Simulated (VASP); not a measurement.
Write the native input for VASP 6.6.1 that does the following.

```
Task                   : single point
Functional             : PBE
Potentials or basis    : VASP PAW PBE potentials, release 64 (Al, Cu)
Cutoff                 : 520 eV
k mesh                 : 10 × 10 × 10
Occupations            : gaussian, width 0.15 eV
Spin                   : no spin polarisation
Dipole correction      : no
Further INCAR settings : ALGO = Fast; EDIFF = 1e-06; NBANDS = 26
```

The structure of Al2Cu lies in POSCAR:

```
Al2Cu
1.0
   -3.1774500000      3.1774500000      2.3680500000
    3.1774500000     -3.1774500000      2.3680500000
    3.1774500000      3.1774500000     -2.3680500000
Al Cu
4 2
Direct
    0.1587211657      0.6587211657      0.8174423314
    0.6587211657      0.8412788343      0.5000000000
    0.8412788343      0.3412788343      0.1825576686
    0.3412788343      0.1587211657      0.5000000000
    0.7500000000      0.7500000000      0.0000000000
    0.2500000000      0.2500000000      0.0000000000
```

One way to write it, as run:

INCAR

```
ALGO = Fast
EDIFF = 1E-6
ENCUT = 520
GGA = PE
ISIF = 2
ISMEAR = 0
LASPH = T
LCHARG = F
LREAL = F
LWAVE = F
NBANDS = 26
NELM = 80
PREC = Accurate
SIGMA = 0.15
```

KPOINTS

```
k-points
0
Gamma
  10 10 10
```

Potentials or basis: VASP PAW PBE potentials, release 64 (Al, Cu).

Run with:

```sh
$ cat potpaw_PBE.64/Al/POTCAR potpaw_PBE.64/Cu/POTCAR > POTCAR
$ mpirun -np 1 vasp_std > vasp.out
```

Results of the run:

The pressure is -5.2 GPa, the largest force is 0.129 eV/Å and the band gap on the k mesh is zero (bands 17 and 18 overlap by 4.63 eV).

Caveat: the stress differs along the axes, from -8 to 2 GPa.

It took 8.4 min on 1 thread of AMD EPYC 7R43 64-Core Processor (Zen 3) (shared host), peak memory 0.36 GiB.
